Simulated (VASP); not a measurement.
# Au (Immm) in VASP: single point with PBE

Aim: the single point of Au with PBE.

Program: VASP 6.6.1. These are calculated values, not measurements. Logs are shortened: lines on timing, memory, paths and dates and some standing lists are left out, and cuts for length are marked.

## 1. The cell of the first run

The structure is orthorhombic, space group Immm (No. 71). Conventional cell: a = 2.810 Å, b = 2.997 Å, c = 4.214 Å, α = 90.00°, β = 90.00°, γ = 90.00°. Within 3.7 Å of Au (site symmetry mmm) lie 12 Au at 2.81 to 3.00 Å.

## 2. Single point, PBE

Contents of INCAR:

```
PREC = Accurate ; ENCUT = 520
EDIFF = 1E-6 ; ISMEAR = 0
SIGMA = 0.1 ; LREAL = False
LASPH = True ; NELM = 80
ALGO = Fast ; ISIF = 2
LWAVE = False ; LCHARG = False
GGA = PE ; NBANDS = 24
ISYM = 0
```

Contents of KPOINTS:

```
regular mesh
0
Gamma
  8 4 23
```

Contents of POSCAR:

```
Au
1.0
    4.2144047896      0.0000000000      0.0000000000
    0.0000000000      8.4288095792      0.0000000000
   -2.1072023948      1.4048015965      1.4985836285
Au
3
Direct
    0.0000000000      0.6666666667      0.0000000000
    0.0000000000      0.3333333333      0.0000000000
    0.0000000000      0.0000000000      0.0000000000
```

Potentials or basis: VASP PAW PBE potentials, release 64 (Au).

The run is started by

```
$ cat potpaw_PBE.64/Au/POTCAR > POTCAR
$ mpirun -np 1 vasp_std > vasp.out
```

OUTCAR:

```text
PREC = Accurate
   ENCUT = 520
   EDIFF = 1E-6
   ISMEAR = 0
   LREAL = False
   LASPH = True
   NELM = 80
   ISIF = 2
   GGA = PE
   ISYM = 0

 ion  position               nearest neighbor table
   1  0.000  0.667  0.000-   3 2.81   2 2.81   3 2.94   3 2.94   2 2.94   2 2.94
   2  0.000  0.333  0.000-   3 2.81   1 2.81   3 2.94   3 2.94   1 2.94   1 2.94
   3  0.000  0.000  0.000-   1 2.81   2 2.81   1 2.94   1 2.94   2 2.94   2 2.94

IMPORTANT INFORMATION: All symmetrisations will be switched off!
NOSYMM: (Re-)initialisation of all symmetry stuff for point group C_1.

----------------------------------------------------------------------------------------

                                     Primitive cell

  volume of cell :      53.2333

  direct lattice vectors                    reciprocal lattice vectors
     4.214404790  0.000000000  0.000000000     0.237281431  0.000000000  0.333648380
     0.000000000  8.428809579  0.000000000     0.000000000  0.118640716 -0.111216127
    -2.107202395  1.404801597  1.498583629     0.000000000  0.000000000  0.667296760

  length of vectors
     4.214404790  8.428809579  2.942706637     0.409418758  0.162618099  0.667296760

  position of ions in fractional coordinates (direct lattice)
     0.000000000  0.666666667  0.000000000
     0.000000000  0.333333333  0.000000000
     0.000000000  0.000000000  0.000000000

  ion indices of the primitive-cell ions
   primitive index   ion index
                 1           1
                 2           2
                 3           3

----------------------------------------------------------------------------------------

 KPOINTS: regular mesh

Automatic generation of k-mesh.
 Grid dimensions read from file:
 generate k-points for:    8    4   23

 Generating k-lattice:

  Cartesian coordinates                     Fractional coordinates (reciprocal lattice)
     0.029660179  0.000000000  0.041706048     0.125000000  0.000000000  0.000000000
     0.000000000  0.029660179 -0.027804032     0.000000000  0.250000000  0.000000000
     0.000000000  0.000000000  0.029012903     0.000000000  0.000000000  0.043478261

  Length of vectors
     0.051177345  0.040654525  0.029012903

  Shift w.r.t. Gamma in fractional coordinates (k-lattice)
     0.000000000  0.000000000  0.000000000

 -----------------------------------------------------------------------------
|                                                                             |
|           W    W    AA    RRRRR   N    N  II  N    N   GGGG   !!!           |
|           W    W   A  A   R    R  NN   N  II  NN   N  G    G  !!!           |
|           W    W  A    A  R    R  N N  N  II  N N  N  G       !!!           |
|           W WW W  AAAAAA  RRRRR   N  N N  II  N  N N  G  GGG   !            |
|           WW  WW  A    A  R   R   N   NN  II  N   NN  G    G                |
|           W    W  A    A  R    R  N    N  II  N    N   GGGG   !!!           |
|                                                                             |
|     Your reciprocal lattice and k-lattice belong to different lattice       |
|     classes:                                                                |
|                                                                             |
|        The reciprocal lattice is base-centered monoclinic,                  |
|        whereas your k-lattice is triclinic.                                 |
|                                                                             |
|     Results are often still useful ...                                      |
|                                                                             |
 -----------------------------------------------------------------------------

 WARNING: IBZKPT: internal override: KBLOWUP is changed to .FALSE.
      ... skipping the blow-up phase ...

 Subroutine IBZKPT returns following result:
 ===========================================

 Found    370 irreducible k-points:

 Following reciprocal coordinates:
            Coordinates               Weight
  0.000000  0.000000  0.000000      1.000000
  0.125000  0.000000  0.000000      2.000000
  0.250000  0.000000  0.000000      2.000000
  0.375000  0.000000  0.000000      2.000000
  0.500000  0.000000  0.000000      1.000000
  0.000000  0.250000 -0.000000      2.000000
[... 16 lines left out ...]
  0.500000  0.000000  0.043478      2.000000
 -0.375000  0.000000  0.043478      2.000000
 [... further k-points ...]
   k-points           NKPTS =    370   k-points in BZ     NKDIM =    370   number of bands    NBANDS=     24
   number of dos      NEDOS =    301   number of ions     NIONS =      3
   total plane-waves  NPLWV =  49152
   dimension x,y,z NGX =    32 NGY =   64 NGZ =   24
   dimension x,y,z NGXF=    64 NGYF=  128 NGZF=   48
   ions per type =               3
   NGX,Y,Z   is equivalent  to a cutoff of  12.62, 12.62, 13.56 a.u.
   NGXF,Y,Z  is equivalent  to a cutoff of  25.25, 25.25, 27.12 a.u.
 SYSTEM =  unknown system
   PREC   = accura    normal or accurate (medium, high low for compatibility)
   ISTART =      0    job   : 0-new  1-cont  2-samecut
   ICHARG =      2    charge: 1-file 2-atom 10-const
   ISPIN  =      1    spin polarized calculation?
   LNONCOLLINEAR =      F non collinear calculations
   LSORBIT =      F    spin-orbit coupling
   LASPH  =      T    aspherical Exc in radial PAW
   ENCUT  =  520.0 eV  38.22 Ry    6.18 a.u.   7.84 15.67  5.47*2*pi/ulx,y,z
   NELM   =     80;   NELMIN=  2; NELMDL= -5     # of ELM steps
   EDIFF  = 0.1E-05   stopping-criterion for ELM
   LREAL  =      F    real-space projection
   EDIFFG = 0.1E-04   stopping-criterion for IOM
   NSW    =      0    number of steps for IOM
   IBRION =     -1    ionic relax: 0-MD 1-quasi-New 2-CG
   NFREE  =      0    steps in history (QN), initial steepest desc. (CG)
   ISIF   =      2    stress and relaxation
   ISYM   =      0    0-nonsym 1-usesym 2-fastsym
   POTIM  = 0.5000    time-step for ionic-motion
   TEBEG  =    0.0;   TEEND  =   0.0 temperature during run
   PSTRESS=    0.0 pullay stress
   NELECT =      33.0000    total number of electrons
   NUPDOWN=      -1.0000    fix difference up-down
   EMIN   =  10.00;   EMAX   =-10.00  energy-range for DOS
   EFERMI =   0.00;   METHOD = LEGACY
   ISMEAR =     0;   SIGMA  =   0.10  broadening in eV -4-tet -1-fermi 0-gaus
   EFERMI_NEDOS =   21; number of points for ismear=-14 and -15
   IALGO  =     68    algorithm
   IMIX   =      4    mixing-type and parameters
     AMIX     =   0.40;   BMIX     =  1.00
     AMIX_MAG =   1.60;   BMIX_MAG =  1.00
  volume/ion in A,a.u.               =      17.74       119.75
  Fermi-wavevector in a.u.,A,eV,Ry     =   1.395891  2.637852 26.511129  1.948513
  Thomas-Fermi vector in A             =   2.519299
   LORBIT       =      0    0 simple, 1 ext, 2 COOP (PROOUT), +10 PAW based schemes
   GGA     = PE    functional components
   LHFCALC =     F    Hartree Fock is set to
   AEXX    =    0.0000 exact exchange contribution
   IVDW    =     0    specifies the selected vdW correction
   LEPSILON=     F    determine dielectric tensor
   LRPA    =     F    only Hartree local field effects (RPA)
 non-spin polarized calculation
 RMM-DIIS sequential band-by-band and
 Gauss-broadening in eV      SIGMA  =   0.10
  energy-cutoff  :      520.00
  volume of cell :       53.23
 maximum number of plane-waves:      1456
   NGX = 15   NGY = 31   NGZ = 11

 number of electron      33.0000001 magnetization

 Free energy of the ion-electron system (eV)
  ---------------------------------------------------
  ext. energy  EPLUGINS =         0.00000000
  ---------------------------------------------------
  free energy    TOTEN  =        -9.63236948 eV

  energy without entropy =       -9.62773355  energy(sigma->0) =       -9.63005151

 E-fermi :   8.8692     XC(G=0): -12.4732

 val. band max:        8.8674770783   @ k =   0.3750   0.2500   0.1304
 cond. band min:       8.8699980165   @ k =  -0.1250  -0.2500   0.4348
 fundamental gap:      0.0025209382
 Fermi energy:         8.8691749076

 k-point     1 :       0.0000    0.0000    0.0000
  band No.  band energies     occupation
      1      -0.6254      2.00000
      2       2.3435      2.00000
      3       2.3435      2.00000
      4       2.8503      2.00000
      5       2.8503      2.00000
      6       4.0776      2.00000
[... 16 lines left out ...]
     23      21.3267      0.00000
     24      21.3267      0.00000

 k-point     2 :       0.1250    0.0000    0.0000
  band No.  band energies     occupation
      1      -0.1454      2.00000
      2       2.2463      2.00000
      3       2.4819      2.00000
      4       2.8002      2.00000
      5       3.3452      2.00000
      6       4.0120      2.00000
[... 16 lines left out ...]
     23      22.8680      0.00000
     24      23.1091      0.00000

 k-point     3 :       0.2500    0.0000    0.0000
  band No.  band energies     occupation
      1       0.9966      2.00000
      2       1.8905      2.00000
      3       2.7303      2.00000
      4       3.2881      2.00000
      5       4.1094      2.00000
      6       4.2387      2.00000
[... 16 lines left out ...]
     23      21.1914      0.00000
     24      23.9726      0.00000

 k-point     4 :       0.3750    0.0000    0.0000
  band No.  band energies     occupation
      1       1.6764      2.00000
      2       1.9178      2.00000
      3       3.0603      2.00000
      4       3.7872      2.00000
      5       4.0363      2.00000
      6       4.3122      2.00000
[... 16 lines left out ...]
     23      23.3625      0.00000
     24      23.4115      0.00000

 k-point     5 :       0.5000    0.0000    0.0000
  band No.  band energies     occupation
      1       1.7484      2.00000
      2       2.5568      2.00000
      3       2.5568      2.00000
      4       3.9453      2.00000
      5       4.0226      2.00000
      6       4.0226      2.00000
[... 16 lines left out ...]
     23      20.6960      0.00000
     24      22.8739      0.00000

 k-point     6 :       0.0000    0.2500   -0.0000
  band No.  band energies     occupation
      1      -0.3073      2.00000
      2       1.7773      2.00000
      3       2.2234      2.00000
      4       2.5248      2.00000
      5       3.3217      2.00000
      6       4.1122      2.00000
[... 16 lines left out ...]
     23      23.1134      0.00000
     24      23.6099      0.00000
[... 379 lines left out ...]
 k-point    21 :       0.2500    0.0000    0.0435
  band No.  band energies     occupation
      1       1.4853      2.00000
      2       1.7710      2.00000
      3       2.8756      2.00000
      4       3.5011      2.00000
      5       4.1114      2.00000
      6       4.4114      2.00000
[... 16 lines left out ...]
     23      21.3543      0.00000
     24      23.6694      0.00000

 k-point    22 :       0.3750    0.0000    0.0435
  band No.  band energies     occupation
      1       1.7827      2.00000
      2       2.1770      2.00000
      3       2.9304      2.00000
      4       3.8095      2.00000
      5       3.9555      2.00000
      6       4.1962      2.00000
[... 16 lines left out ...]
     23      22.6818      0.00000
     24      22.9137      0.00000

 k-point    23 :       0.5000    0.0000    0.0435
  band No.  band energies     occupation
      1       1.7825      2.00000
      2       2.2188      2.00000
      3       3.0132      2.00000
      4       3.8223      2.00000
      5       3.9484      2.00000
      6       4.2193      2.00000
[... 16 lines left out ...]
     23      22.6560      0.00000
     24      22.9924      0.00000

 k-point    24 :      -0.3750    0.0000    0.0435
  band No.  band energies     occupation
      1       1.5307      2.00000
      2       1.9236      2.00000
      3       3.0215      2.00000
      4       3.6757      2.00000
      5       4.0984      2.00000
      6       4.3093      2.00000
[... 16 lines left out ...]
     23      22.4237      0.00000
     24      23.3848      0.00000

 [... further k-points ...]

------------------------ aborting loop because EDIFF is reached ----------------------------------------

  FORCE on cell =-STRESS in cart. coord.  units (eV):
  Direction    XX          YY          ZZ          XY          YZ          ZX
  --------------------------------------------------------------------------------------
  -------------------------------------------------------------------------------------
  Total        0.4446952      1.4674298      0.1938002     -0.0026000      0.0002444     -0.0595392
  in kB       13.3841116     44.1656306      5.8328583     -0.0782540      0.0073554     -1.7919677
  external PRESSURE =      21.1275335 kB  Pullay stress =       0.0000000 kB

 VOLUME and BASIS-vectors are now :
 -----------------------------------------------------------------------------
  energy-cutoff  :      520.00
  volume of cell :       53.23
      direct lattice vectors                 reciprocal lattice vectors
     4.214404790  0.000000000  0.000000000     0.237281431  0.000000000  0.333648380
     0.000000000  8.428809579  0.000000000     0.000000000  0.118640716 -0.111216127
    -2.107202395  1.404801597  1.498583629     0.000000000  0.000000000  0.667296760

 POSITION                                       TOTAL-FORCE (eV/Angst)
 -----------------------------------------------------------------------------------
      0.00000      5.61921      0.00000         0.000002     -0.000019     -0.000006
      0.00000      2.80960      0.00000        -0.000004      0.000020      0.000005
      0.00000      0.00000      0.00000         0.000002     -0.000000      0.000001
 -----------------------------------------------------------------------------------
    total drift:                               -0.000001      0.000000      0.000002

  FREE ENERGIE OF THE ION-ELECTRON SYSTEM (eV)
  ---------------------------------------------------
  free  energy   TOTEN  =        -9.6323694814 eV

  energy  without entropy=       -9.6277335452  energy(sigma->0) =       -9.63005151
```

It took 8.4 min on 1 thread of AMD EPYC 7R13 (Zen 3), shared host; peak memory 0.46 GiB.

What came out:

| Item | Value |
| --- | --- |
| Free energy | -9.6324 eV |
| Pressure | 2.1 GPa |
| Band gap on the k mesh | zero (an odd number of electrons rules out a gap without spin polarisation) |

Stress tensor (GPa, compression positive):
```
 1.34 -0.01 -0.18
-0.01  4.42  0.00
-0.18  0.00  0.58
```

Caveat: spin-orbit coupling is left out, which moves the levels of the heavy elements.
